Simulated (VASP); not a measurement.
Set up this calculation in VASP 6.6.1, as the native input.

| Quantity | Value |
| --- | --- |
| Task | single point |
| Functional | HSE06 |
| Potentials or basis | VASP PAW PBE potentials, release 64 (K_sv, I) |
| Cutoff | 400 eV |
| k mesh | 4 × 4 × 4 |
| Occupations | gaussian, width 0.01 eV |
| Spin | no spin polarisation |
| Dipole correction | no |
| Grid for exact exchange (PRECFOCK) | Normal |
| Further INCAR settings | ALGO = Normal; EDIFF = 1e-06; NBANDS = 15 |
| Share of exact exchange | 0.25 |
| Screening parameter | 0.2079 1/Å |

Crystal: KI.

```xyz
2
Lattice="-0.0349 3.9659 3.9659 3.9659 -0.0349 3.9659 3.9310 3.9310 0.0000" Properties=species:S:1:pos:R:3 pbc="T T T"
K     0.0000    0.0000   -0.0161
I     1.9655    1.9655    1.9991
```

This cell differs from its parent crystal: shear xy strain -1.8%.

The input as run:

POSCAR

```
KI
1.0
   -0.0348998694      3.9658942500      3.9658942500
    3.9658942500     -0.0348998694      3.9658942500
    3.9309943806      3.9309943806      0.0000000000
K I
1 1
Direct
   -0.0020353225     -0.0020353225      0.0020353225
    0.2520353225      0.2520353225      0.2479646775
```

INCAR.step1

```
PREC     = Accurate       # precision mode
ENCUT    = 400            # plane-wave cutoff, eV
EDIFF    = 1E-5           # SCF threshold, eV
ISMEAR   = 0              # smearing method
SIGMA    = 0.01           # smearing width, eV
LREAL    = False          # projectors in reciprocal space
LASPH    = True           # aspherical terms in the spheres
NELM     = 120            # most SCF steps
ALGO     = Normal         # electronic algorithm
ISIF     = 2              # what is computed and relaxed
LWAVE    = True           # write WAVECAR
LCHARG   = False          # write CHGCAR
GGA      = PE             # functional
NBANDS   = 15             # bands
GGA_COMPAT= False
```

INCAR.step2

```
PREC     = Accurate       # precision mode
ENCUT    = 400            # plane-wave cutoff, eV
EDIFF    = 1E-6           # SCF threshold, eV
ISMEAR   = 0              # smearing method
SIGMA    = 0.01           # smearing width, eV
LREAL    = False          # projectors in reciprocal space
LASPH    = True           # aspherical terms in the spheres
NELM     = 120            # most SCF steps
ALGO     = Normal         # electronic algorithm
ISIF     = 2              # what is computed and relaxed
LWAVE    = False          # write WAVECAR
LCHARG   = False          # write CHGCAR
GGA      = PE             # functional
LHFCALC  = True           # exact exchange
HFSCREEN = 0.2079         # screening, 1/A
PRECFOCK = Normal       
ISTART   = 1            
NBANDS   = 15             # bands
GGA_COMPAT= False
```

KPOINTS

```
Automatic mesh
0
Gamma
  4 4 4
```

Potentials or basis: VASP PAW PBE potentials, release 64 (K_sv, I).

The run is started by

```console
$ cat potpaw_PBE.64/K_sv/POTCAR potpaw_PBE.64/I/POTCAR > POTCAR
$ cp INCAR.step1 INCAR
$ mpirun -np 1 vasp_std > vasp.out
$ cp INCAR.step2 INCAR
$ mpirun -np 1 vasp_std > vasp.out
```

Results of the run:

```json
{
 "Pressure": "0.1 GPa",
 "Band gap on the k mesh": "4.86 eV"
}
```

Caveat: the cell differs from its parent crystal (shear xy strain -1.8%); the structure was generated, so it needn't be the stable form of KI; the PAW data sets were made with another functional, which shifts forces and pressure a little; spin-orbit coupling is left out, which moves the levels of the heavy elements.

Run time: 17 min on 1 thread of AMD EPYC 7R13 Processor (Zen 3), on a shared host, peak memory 0.32 GiB.
